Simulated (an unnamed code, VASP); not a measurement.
## NaSc2: VASP beside the unnamed code

```
Na Sc
1.0
     4.48407    0.00000    0.00000
    -2.24204    3.88332    0.00000
     0.00000    0.00000    3.15394
Na Sc
1 2
Direct
  0.00000 0.00000 0.00000
  0.33333 0.66667 0.50000
  0.66667 0.33333 0.50000
```

Alike in both runs: task relaxation of cell and atoms; functional PBE; k mesh 6 × 6 × 6; occupations gaussian, width 0.1 eV; no spin polarisation.

|  | VASP | unnamed code |
| --- | --- | --- |
| version | VASP 6.6.1 | unnamed code |
| potentials or method | VASP PAW PBE potentials, release 64 (Na_pv, Sc_sv), cutoff 600 eV | scalar-relativistic, plane waves, PAW |
| valence electrons in the cell | 29 | 31 |

VASP gave:

| Property | Result |
| --- | --- |
| gap on the k mesh at the Fermi level, each at its own relaxed structure (eV) | none |
| relaxed volume (Å³/atom) | 26.96 |
| relaxed length of the cell vector where the two differ most in proportion (Å) | 3.022 |

Task: What did the unnamed code give for the same quantities?

Result: gap on the k mesh at the Fermi level, each at its own relaxed structure (eV): none; relaxed volume (Å³/atom): 27.04; relaxed length of the cell vector where the two differ most in proportion (Å): 3.005.

A gap of «none» marks a metal or a gap that the smearing closes. VASP's potentials hold 29 valence electrons a cell and the unnamed code's 31, so a difference there can come from the potentials and not from the codes.

Noted on VASP's run: the volume moved by over 15 %.

Cost of the runs:

- unnamed code: 22 s of wall time on 1 thread of an Arm Neoverse V2, started by `dft run input.yaml --threads 1 --pin off --max-ram 2560MiB --backend cpu --events-out ev --progress --plain --runs-dir out`.

Each time is that of a single run on a shared host, so it is rough. The unnamed code's time covers its whole relaxation, of 10 steps. The unnamed code was a development build. These times show the scale of the cost.
